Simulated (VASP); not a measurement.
# GaN in VASP: further runs, part 2 of 3

VASP 6.6.1. The steps go on from the part before.

## (3) Single point, r2SCAN (epitaxial xy strain +3.6%)

Input file POSCAR:

```
GaN
1.0
    3.4188379246      0.0000000000      0.0000000000
   -1.7094189623      2.9608004941      0.0000000000
    0.0000000000      0.0000000000      4.5014204732
Ga N
2 2
Direct
    0.3333333333      0.6666666667      0.2500000000
    0.6666666667      0.3333333333      0.7500000000
    0.6666666667      0.3333333333      0.2500000000
    0.3333333333      0.6666666667      0.7500000000
```

Input file INCAR.step1:

```
PREC = Accurate
ENCUT = 520
ISMEAR = 0
SIGMA = 0.01
LREAL = F
LASPH = T
NELM = 60
NBANDS = 26
GGA = PE
ALGO = Normal
EDIFF = 1E-4
LWAVE = T
LCHARG = F
```

Input file INCAR.step2:

```
PREC = Accurate
ENCUT = 520
EDIFF = 1E-7
ISMEAR = 0
SIGMA = 0.01
LREAL = F
LASPH = T
NELM = 60
ALGO = Normal
ISIF = 2
LWAVE = F
LCHARG = F
METAGGA = R2SCAN
LMIXTAU = T
NBANDS = 26
ISTART = 1
```

Input file KPOINTS:

```
regular mesh
0
Gamma
  12 12 6
```

Potentials or basis: VASP PAW PBE potentials, release 64 (Ga_d, N).

Command:

```
$ cat potpaw_PBE.64/Ga_d/POTCAR potpaw_PBE.64/N/POTCAR > POTCAR
$ cp INCAR.step1 INCAR
$ mpirun -np 1 vasp_std > vasp.out
$ cp INCAR.step2 INCAR
$ mpirun -np 1 vasp_std > vasp.out
```

OUTCAR:

```text
PREC = Accurate
   ENCUT = 520
   EDIFF = 1E-7
   ISMEAR = 0
   LREAL = F
   LASPH = T
   NELM = 60
   ISIF = 2
   METAGGA = R2SCAN
   ISTART = 1

 ion  position               nearest neighbor table
   1  0.333  0.667  0.250-   3 1.97   3 1.97   3 1.97   4 2.25   4 2.25
   2  0.667  0.333  0.750-   4 1.97   4 1.97   4 1.97   3 2.25   3 2.25
   3  0.667  0.333  0.250-   1 1.97   1 1.97   1 1.97   2 2.25   2 2.25
   4  0.333  0.667  0.750-   2 1.97   2 1.97   2 1.97   1 2.25   1 2.25

  LATTYP: Found a hexagonal cell.
 ALAT       =     3.4188379246
 C/A-ratio  =     1.3166521995

  Lattice vectors:

 A1 = (   3.4188379246,   0.0000000000,   0.0000000000)
 A2 = (  -1.7094189623,   2.9608004941,   0.0000000000)
 A3 = (   0.0000000000,   0.0000000000,   4.5014204732)

Analysis of symmetry for initial positions (statically):
=====================================================================
 Subroutine PRICEL returns:
 Original cell was already a primitive cell.

 Routine SETGRP: Setting up the symmetry group for a
 hexagonal supercell.

 Subroutine GETGRP returns: Found 24 space group operations
 (whereof 12 operations were pure point group operations)
 out of a pool of 24 trial point group operations.

The static configuration has the point symmetry D_3d.
 The point group associated with its full space group is D_6h.

Analysis of symmetry for dynamics (positions and initial velocities):
=====================================================================
 Subroutine PRICEL returns:
 Original cell was already a primitive cell.

 Routine SETGRP: Setting up the symmetry group for a
 hexagonal supercell.

 Subroutine GETGRP returns: Found 24 space group operations
 (whereof 12 operations were pure point group operations)
 out of a pool of 24 trial point group operations.

The dynamic configuration has the point symmetry D_3d.
 The point group associated with its full space group is D_6h.

 Subroutine INISYM returns: Found 24 space group operations
 (whereof 12 operations are pure point group operations),
 and found     1 'primitive' translations

----------------------------------------------------------------------------------------

                                     Primitive cell

  volume of cell :      45.5656

  direct lattice vectors                    reciprocal lattice vectors
     3.418837925  0.000000000  0.000000000     0.292497048  0.168873249  0.000000000
    -1.709418962  2.960800494  0.000000000     0.000000000  0.337746499  0.000000000
     0.000000000  0.000000000  4.501420473     0.000000000  0.000000000  0.222152098

  length of vectors
     3.418837925  3.418837925  4.501420473     0.337746499  0.337746499  0.222152098

  position of ions in fractional coordinates (direct lattice)
     0.333333333  0.666666667  0.250000000
     0.666666667  0.333333333  0.750000000
     0.666666667  0.333333333  0.250000000
     0.333333333  0.666666667  0.750000000

  ion indices of the primitive-cell ions
   primitive index   ion index
                 1           1
                 2           2
                 3           3
                 4           4
[... 21 lines left out ...]

 Subroutine IBZKPT returns following result:
 ===========================================

 Found     76 irreducible k-points:

 Following reciprocal coordinates:
            Coordinates               Weight
  0.000000  0.000000  0.000000      1.000000
  0.083333 -0.000000  0.000000      6.000000
  0.166667 -0.000000  0.000000      6.000000
  0.250000 -0.000000  0.000000      6.000000
  0.333333 -0.000000  0.000000      6.000000
  0.416667 -0.000000  0.000000      6.000000
[... 16 lines left out ...]
  0.250000 -0.000000  0.166667     12.000000
  0.333333 -0.000000  0.166667     12.000000
 [... further k-points ...]
   k-points           NKPTS =     76   k-points in BZ     NKDIM =     76   number of bands    NBANDS=     26
   number of dos      NEDOS =    301   number of ions     NIONS =      4
   total plane-waves  NPLWV =  28224
   dimension x,y,z NGX =    28 NGY =   28 NGZ =   36
   dimension x,y,z NGXF=    56 NGYF=   56 NGZF=   72
   ions per type =               2   2
   NGX,Y,Z   is equivalent  to a cutoff of  13.62, 13.62, 13.30 a.u.
   NGXF,Y,Z  is equivalent  to a cutoff of  27.23, 27.23, 26.59 a.u.
 SYSTEM =  unknown system
   PREC   = accura    normal or accurate (medium, high low for compatibility)
   ISTART =      1    job   : 0-new  1-cont  2-samecut
   ICHARG =      0    charge: 1-file 2-atom 10-const
   ISPIN  =      1    spin polarized calculation?
   LNONCOLLINEAR =      F non collinear calculations
   LSORBIT =      F    spin-orbit coupling
   LASPH  =      T    aspherical Exc in radial PAW
   ENCUT  =  520.0 eV  38.22 Ry    6.18 a.u.   6.36  6.36  8.37*2*pi/ulx,y,z
   NELM   =     60;   NELMIN=  2; NELMDL=  0     # of ELM steps
   EDIFF  = 0.1E-06   stopping-criterion for ELM
   LREAL  =      F    real-space projection
   EDIFFG = 0.1E-05   stopping-criterion for IOM
   NSW    =      0    number of steps for IOM
   IBRION =     -1    ionic relax: 0-MD 1-quasi-New 2-CG
   NFREE  =      0    steps in history (QN), initial steepest desc. (CG)
   ISIF   =      2    stress and relaxation
   ISYM   =      2    0-nonsym 1-usesym 2-fastsym
   POTIM  = 0.5000    time-step for ionic-motion
   TEBEG  =    0.0;   TEEND  =   0.0 temperature during run
   PSTRESS=    0.0 pullay stress
   NELECT =      36.0000    total number of electrons
   NUPDOWN=      -1.0000    fix difference up-down
   EMIN   =  10.00;   EMAX   =-10.00  energy-range for DOS
   EFERMI =   0.00;   METHOD = LEGACY
   ISMEAR =     0;   SIGMA  =   0.01  broadening in eV -4-tet -1-fermi 0-gaus
   EFERMI_NEDOS =   21; number of points for ismear=-14 and -15
   IALGO  =     38    algorithm
   IMIX   =      4    mixing-type and parameters
     AMIX     =   0.40;   BMIX     =  1.00
     AMIX_MAG =   1.60;   BMIX_MAG =  1.00
  volume/ion in A,a.u.               =      11.39        76.87
  Fermi-wavevector in a.u.,A,eV,Ry     =   1.513433  2.859974 31.163872  2.290480
  Thomas-Fermi vector in A             =   2.623225
   LORBIT       =      0    0 simple, 1 ext, 2 COOP (PROOUT), +10 PAW based schemes
   METAGGA = R2SCAN    functional components
   LHFCALC =     F    Hartree Fock is set to
   AEXX    =    0.0000 exact exchange contribution
   IVDW    =     0    specifies the selected vdW correction
   LEPSILON=     F    determine dielectric tensor
   LRPA    =     F    only Hartree local field effects (RPA)
 non-spin polarized calculation
 Gauss-broadening in eV      SIGMA  =   0.01
  energy-cutoff  :      520.00
  volume of cell :       45.57
 maximum number of plane-waves:      1245
 NGX is ok and might be reduce to    28

 number of electron      36.0000002 magnetization

 Free energy of the ion-electron system (eV)
  ---------------------------------------------------
  ext. energy  EPLUGINS =         0.00000000
  ---------------------------------------------------
  free energy    TOTEN  =       -42.72517608 eV

  energy without entropy =      -42.72517608  energy(sigma->0) =      -42.72517608

 E-fermi :   5.6161     XC(G=0): -12.7103

 val. band max:        5.5645235481   @ k =   0.0000   0.0000   0.0000
 cond. band min:       7.3554618048   @ k =   0.0000   0.0000   0.0000
 fundamental gap:      1.7909382566
 Fermi energy:         5.6161192035

 k-point     1 :       0.0000    0.0000    0.0000
  band No.  band energies     occupation
      1     -11.5553      2.00000
      2     -10.4829      2.00000
      3      -8.8412      2.00000
      4      -8.8411      2.00000
      5      -8.8329      2.00000
      6      -8.8329      2.00000
[... 685 lines left out ...]
     25      17.2134      0.00000
     26      18.2399      0.00000

 [... further k-points ...]

------------------------ aborting loop because EDIFF is reached ----------------------------------------

  FORCE on cell =-STRESS in cart. coord.  units (eV):
  Direction    XX          YY          ZZ          XY          YZ          ZX
  --------------------------------------------------------------------------------------
  -------------------------------------------------------------------------------------
  Total       -2.8715455     -2.8715455      0.1539156      0.0000000     -0.0000000     -0.0000000
  in kB     -100.9692309   -100.9692309      5.4119774      0.0000000     -0.0000000     -0.0000000
  external PRESSURE =     -65.5088281 kB  Pullay stress =       0.0000000 kB

 VOLUME and BASIS-vectors are now :
 -----------------------------------------------------------------------------
  energy-cutoff  :      520.00
  volume of cell :       45.57
      direct lattice vectors                 reciprocal lattice vectors
     3.418837925  0.000000000  0.000000000     0.292497048  0.168873249  0.000000000
    -1.709418962  2.960800494  0.000000000     0.000000000  0.337746499  0.000000000
     0.000000000  0.000000000  4.501420473     0.000000000  0.000000000  0.222152098

 POSITION                                       TOTAL-FORCE (eV/Angst)
 -----------------------------------------------------------------------------------
     -0.00000      1.97387      1.12536        -0.000000      0.000000      0.000000
      1.70942      0.98693      3.37607         0.000000     -0.000000      0.000000
      1.70942      0.98693      1.12536        -0.000000      0.000000      0.000000
     -0.00000      1.97387      3.37607        -0.000000      0.000000      0.000000
 -----------------------------------------------------------------------------------
    total drift:                                0.000000      0.000000     -0.000000

  FREE ENERGIE OF THE ION-ELECTRON SYSTEM (eV)
  ---------------------------------------------------
  free  energy   TOTEN  =       -42.7251760800 eV

  energy  without entropy=      -42.7251760800  energy(sigma->0) =      -42.72517608
```

Wall time 2.9 min (1 thread of Intel Xeon 6975P-C (Granite Rapids), shared host); peak memory 0.22 GiB.

What came out:

* Free energy: -42.7252 eV
* Pressure: -6.6 GPa
* Band gap on the k mesh: 1.79 eV

Stress tensor (GPa, compression positive):
```
-10.10   0.00   0.00
  0.00 -10.10   0.00
  0.00   0.00   0.54
```

Levels at points of the mesh, in eV from the valence-band top:
| k point | band 14 | band 15 | band 16 | band 17 | band 18 | band 19 | band 20 | band 21 | band 22 | band 23 |
| --- | --- | --- | --- | --- | --- | --- | --- | --- | --- | --- |
| (0.00, 0.00, 0.00) | -2.31 | -2.31 | -0.70 | -0.70 | 0.00 | 1.79 | 1.84 | 8.35 | 8.35 | 10.90 |
| (0.50, 0.00, 0.00) | -5.20 | -4.11 | -4.09 | -2.14 | -1.61 | 3.30 | 5.62 | 8.08 | 8.56 | 11.01 |
| (0.00, 0.00, 0.50) | -3.35 | -1.48 | -1.48 | -1.48 | -1.48 | 4.27 | 4.27 | 8.72 | 8.72 | 8.72 |
| (0.50, 0.00, 0.50) | -7.31 | -2.94 | -2.94 | -0.89 | -0.89 | 5.04 | 5.04 | 7.69 | 7.69 | 9.92 |

Caveat: the cell differs from its parent crystal (epitaxial xy strain +3.6%); the stress differs along the axes, from -10 to 1 GPa; the PAW data sets were made with another functional, which shifts forces and pressure a little.

## (4) Single point, PBE (uniaxial x strain -1.7%)

Input file INCAR:

```
SYSTEM = GaN
PREC = Accurate
ENCUT = 520
EDIFF = 1E-6
ISMEAR = -1
SIGMA = 0.02
LREAL = .FALSE.
LASPH = .TRUE.
NELM = 100
ALGO = Normal
ISIF = 2
LWAVE = .FALSE.
LCHARG = .FALSE.
GGA = PE
NBANDS = 26
```

Input file KPOINTS:

```
regular mesh
0
G
  12 12 6
  0 0 0
```

Input file POSCAR:

```
GaN
1.0
    3.2445959918      0.0000000000      0.0000000000
   -1.6222979959      2.8579155349      0.0000000000
    0.0000000000      0.0000000000      4.7558682203
Ga N
2 2
Direct
    0.3339592170      0.6679184339      0.2500000000
    0.6660407830      0.3320815661      0.7500000000
    0.6649028137      0.3298056275      0.2500000000
    0.3350971863      0.6701943725      0.7500000000
```

Potentials or basis: VASP PAW PBE potentials, release 64 (Ga_d, N).

Command:

```
$ cat potpaw_PBE.64/Ga_d/POTCAR potpaw_PBE.64/N/POTCAR > POTCAR
$ mpirun -np 1 vasp_std > vasp.out
```

OUTCAR:

```text
SYSTEM = GaN
   PREC = Accurate
   ENCUT = 520
   EDIFF = 1E-6
   ISMEAR = -1
   LREAL = .FALSE.
   LASPH = .TRUE.
   NELM = 100
   ISIF = 2
   GGA = PE

 ion  position               nearest neighbor table
   1  0.334  0.668  0.250-   3 1.89   3 1.89   3 1.89
   2  0.666  0.332  0.750-   4 1.89   4 1.89   4 1.89
   3  0.665  0.330  0.250-   1 1.89   1 1.89   1 1.89
   4  0.335  0.670  0.750-   2 1.89   2 1.89   2 1.89

  LATTYP: Found a base centered orthorhombic cell.
 ALAT       =     3.2445959918
 B/A-ratio  =     1.7616464682
 C/A-ratio  =     1.4657813276

  Lattice vectors:

 A1 = (   1.6222979959,  -2.8579155349,   0.0000000000)
 A2 = (   1.6222979959,   2.8579155349,   0.0000000000)
 A3 = (   0.0000000000,   0.0000000000,   4.7558682203)

Analysis of symmetry for initial positions (statically):
=====================================================================
 Subroutine PRICEL returns:
 Original cell was already a primitive cell.

 Routine SETGRP: Setting up the symmetry group for a
 base centered orthorhombic supercell.
[... 169 lines left out ...]

  energy without entropy =      -23.30662455  energy(sigma->0) =      -23.30662455

 E-fermi :   6.6947     XC(G=0): -11.8900

 val. band max:        6.2963332054   @ k =   0.0000   0.0000   0.0000
 cond. band min:       7.9194010577   @ k =   0.0000   0.0000   0.0000
 fundamental gap:      1.6230678523
 Fermi energy:         6.6947300166

 k-point     1 :       0.0000    0.0000    0.0000
  band No.  band energies     occupation
      1     -10.5765      2.00000
      2      -9.5898      2.00000
      3      -7.8922      2.00000
      4      -7.8838      2.00000
      5      -7.8825      2.00000
      6      -7.8762      2.00000
[... 685 lines left out ...]
     25      17.1972      0.00000
     26      18.9274      0.00000

 [... further k-points ...]

------------------------ aborting loop because EDIFF is reached ----------------------------------------

  FORCE on cell =-STRESS in cart. coord.  units (eV):
  Direction    XX          YY          ZZ          XY          YZ          ZX
  --------------------------------------------------------------------------------------
  -------------------------------------------------------------------------------------
  Total        3.8637621      2.9052094      1.9474104      0.0000000      0.0000000      0.0000000
  in kB      140.3722097    105.5475595     70.7502941      0.0000000      0.0000000      0.0000000
  external PRESSURE =     105.5566878 kB  Pullay stress =       0.0000000 kB

 VOLUME and BASIS-vectors are now :
 -----------------------------------------------------------------------------
  energy-cutoff  :      520.00
  volume of cell :       44.10
      direct lattice vectors                 reciprocal lattice vectors
     3.244595992  0.000000000  0.000000000     0.308204782  0.174952686  0.000000000
    -1.622297996  2.857915535  0.000000000     0.000000000  0.349905373  0.000000000
     0.000000000  0.000000000  4.755868220     0.000000000  0.000000000  0.210266549

 POSITION                                       TOTAL-FORCE (eV/Angst)
 -----------------------------------------------------------------------------------
      0.00000      1.90885      1.18897        -0.000000      0.006347      0.000000
      1.62230      0.94906      3.56690         0.000000     -0.006347     -0.000000
      1.62230      0.94256      1.18897         0.000000     -0.007410     -0.000000
      0.00000      1.91536      3.56690        -0.000000      0.007410      0.000000
 -----------------------------------------------------------------------------------
    total drift:                                0.000000     -0.000000     -0.000000

  FREE ENERGIE OF THE ION-ELECTRON SYSTEM (eV)
  ---------------------------------------------------
  free  energy   TOTEN  =       -23.3066245461 eV

  energy  without entropy=      -23.3066245461  energy(sigma->0) =      -23.30662455
```

OSZICAR:

```text
N       E                     dE             d eps       ncg     rms          rms(c)
DAV:   1     0.278915035980E+03    0.27892E+03   -0.17777E+04  9790   0.258E+03
DAV:   2     0.803553019804E+01   -0.27088E+03   -0.25493E+03  9770   0.489E+02
DAV:   3    -0.264364636056E+02   -0.34472E+02   -0.33950E+02 10638   0.142E+02
DAV:   4    -0.275673812707E+02   -0.11309E+01   -0.11261E+01 10250   0.276E+01
DAV:   5    -0.275917314301E+02   -0.24350E-01   -0.24323E-01 10858   0.397E+00    0.112E+01
DAV:   6    -0.232412164728E+02    0.43505E+01   -0.10719E+01 14810   0.523E+01    0.304E+00
DAV:   7    -0.233307393328E+02   -0.89523E-01   -0.14635E+00  9446   0.898E+00    0.271E+00
DAV:   8    -0.233207724845E+02    0.99668E-02   -0.15168E-01 14300   0.544E+00    0.805E-01
DAV:   9    -0.233059403618E+02    0.14832E-01   -0.50773E-02 14182   0.390E+00    0.306E-01
DAV:  10    -0.233066488866E+02   -0.70852E-03   -0.41987E-03  9442   0.448E-01    0.647E-02
DAV:  11    -0.233066211379E+02    0.27749E-04   -0.37731E-04 13392   0.362E-01    0.357E-02
DAV:  12    -0.233066228284E+02   -0.16905E-05   -0.63354E-05 12848   0.101E-01    0.136E-02
DAV:  13    -0.233066245611E+02   -0.17326E-05   -0.90984E-06  9470   0.207E-02    0.806E-03
DAV:  14    -0.233066245461E+02    0.14968E-07   -0.32900E-07  5120   0.486E-03
   1 F= -.23306625E+02 E0= -.23306625E+02  d E =-.320576E-11
```

stdout:

```text
POSCAR found type information on POSCAR GaN
 POSCAR found :  2 types and       4 ions
 scaLAPACK will be used
 LDA part: xc-table for (Slater+PW92), standard interpolation
 POSCAR, INCAR and KPOINTS ok, starting setup
 FFT: planning ... GRIDC
 FFT: planning ... GRID_SOFT
 FFT: planning ... GRID
 WAVECAR not read
 entering main loop
```

It took 55 s on 1 thread of Intel Xeon 6975P-C (Granite Rapids), shared host; peak memory 0.27 GiB.

Results:

| Item | Value |
| --- | --- |
| Free energy | -23.3066 eV |
| Pressure | 10.6 GPa |
| Largest force | 0.007 eV/Å |
| Band gap on the k mesh | 1.62 eV |

Forces in eV/Å, atoms in the order of the input:
```
Ga   0.000  0.006  0.000
Ga   0.000 -0.006  0.000
N    0.000 -0.007  0.000
N    0.000  0.007  0.000
```

Levels at points of the mesh, in eV from the valence-band top:
| k point | band 14 | band 15 | band 16 | band 17 | band 18 | band 19 | band 20 | band 21 | band 22 | band 23 |
| --- | --- | --- | --- | --- | --- | --- | --- | --- | --- | --- |
| (0.00, 0.00, 0.00) | -2.16 | -1.98 | -0.97 | -0.85 | 0.00 | 1.62 | 2.27 | 8.38 | 8.59 | 9.70 |
| (0.50, 0.00, 0.00) | -6.05 | -4.10 | -4.00 | -2.26 | -1.93 | 3.34 | 5.10 | 6.60 | 8.31 | 9.78 |
| (0.00, 0.50, 0.00) | -6.13 | -4.05 | -3.91 | -2.11 | -1.97 | 3.68 | 5.33 | 6.64 | 8.17 | 9.67 |
| (0.00, 0.00, 0.50) | -3.46 | -1.56 | -1.56 | -1.40 | -1.40 | 3.70 | 3.70 | 7.98 | 7.98 | 8.84 |
| (0.50, 0.00, 0.50) | -7.51 | -3.24 | -3.24 | -1.21 | -1.21 | 4.37 | 4.37 | 6.32 | 6.32 | 9.41 |
| (0.00, 0.50, 0.50) | -7.60 | -3.06 | -3.06 | -1.17 | -1.17 | 4.45 | 4.45 | 6.43 | 6.43 | 9.29 |

Caveat: the cell differs from its parent crystal (uniaxial x strain -1.7%); the stress differs along the axes, from 7 to 14 GPa.

(Part 2 of 3 ends here.)
